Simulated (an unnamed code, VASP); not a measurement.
## CrO2 in VASP and in the unnamed code

POSCAR

```
CrO2
1.0
    2.5992331896      0.0000000000      0.0000000000
   -1.2996165948      2.2510019725      0.0000000000
    0.0000000000      0.0000000000     28.8147732808
Cr O
1 2
Direct
    0.3333333333      0.6666666667      0.3123397818
    0.6666666667      0.3333333333      0.3520772018
    0.6666666667      0.3333333333      0.2726023618
```

The input INCAR.step1:

```
  PREC = Accurate
  ENCUT = 520
  ISMEAR = 0
  SIGMA = 0.01
  LREAL = F
  LASPH = T
  NELM = 80
  LDIPOL = T
  IDIPOL = 3
  DIPOL = 0.5 0.5 0.312
  NBANDS = 19
  GGA = PE
  ALGO = Normal
  EDIFF = 1E-4
  LWAVE = T
  LCHARG = F
```

Contents of INCAR.step2:

```
  PREC = Accurate
  ENCUT = 520
  EDIFF = 1E-6
  ISMEAR = 0
  SIGMA = 0.01
  LREAL = F
  LASPH = T
  NELM = 80
  ALGO = Normal
  ISIF = 2
  LWAVE = F
  LCHARG = T
  LDIPOL = T
  IDIPOL = 3
  DIPOL = 0.5 0.5 0.312
  METAGGA = R2SCAN
  LMIXTAU = T
  LELF = T
  LVHAR = T
  LVACPOTAV = T
  NBANDS = 19
  ISTART = 1
```

KPOINTS

```
regular mesh
0
Gamma
  12 12 1
```

Input for the unnamed code:

```yaml
crystal:
  lattice:
    - [2.5992331896, 0.0, 0.0]
    - [-1.2996165948, 2.2510019725, 0.0]
    - [0.0, 0.0, 28.8147732808]
  atoms:
    - { symbol: Cr, position: [0.3333333333, 0.6666666667, 0.3123397818] }
    - { symbol: O, position: [0.6666666667, 0.3333333333, 0.3520772018] }
    - { symbol: O, position: [0.6666666667, 0.3333333333, 0.2726023618] }
  periodic: [true, true, false]
kpoints:
  mp_grid: { grid: [12, 12, 1] }
  band_path:
    path: [[0.0, 0.0, 0.0], [0.5, 0.0, 0.0], [0.3333333333, 0.3333333333, 0.0]]
    npoints: 1
hamiltonian:
  xc: r2scan
scf:
  occupations: { method: fixed }
  n_extra_bands: 4
output:
  forces: true
  stress: true
  eigenvalues: true
```

Alike in both runs: task single point; functional r2SCAN; k mesh 12 × 12 × 1; no spin polarisation.

|  | VASP | unnamed code |
| --- | --- | --- |
| version | VASP 6.6.1 | unnamed code |
| potentials or method | VASP PAW PBE potentials, release 64 (Cr_pv, O) | plane waves, PAW |
| plane-wave cutoff (eV) | 520 | 500 |
| occupations | gaussian, width 0.01 eV | fixed |
| valence electrons in the cell | 24 | 26 |

|  | VASP | unnamed code | unnamed code less VASP |
| --- | --- | --- | --- |
| gap on the k mesh at the Fermi level (eV) | 0.43 | 0.43 | 0.000 |
| rms of the force components (eV/Å) | 0.080 | 0.000 | -0.0798 |

VASP's potentials were made for PBE, not for r2SCAN. Atom by atom the forces differ by 0.080 eV/Å (rms over components). VASP's potentials hold 24 valence electrons a cell and the unnamed code's 26, so a difference there can come from the potentials and not from the codes.

Time and hardware:

|  | VASP | unnamed code |
| --- | --- | --- |
| wall time | not given | 7.3 s |
| run on | 1 core | 2 threads |
| processor | Intel Xeon 6975P-C (Granite Rapids) | AMD EPYC 7R13 (Zen 3) |
| launch command | `mpirun -np 1 vasp_std > vasp.out` | `dft run input.yaml --threads 2 --pin off --max-ram 29491MiB --backend cpu --events-out ev --progress --plain --runs-dir out` |

Each time is that of a single run on a shared host, so it is rough. A run may also have computed things that aren't shown. The unnamed code was a development build.
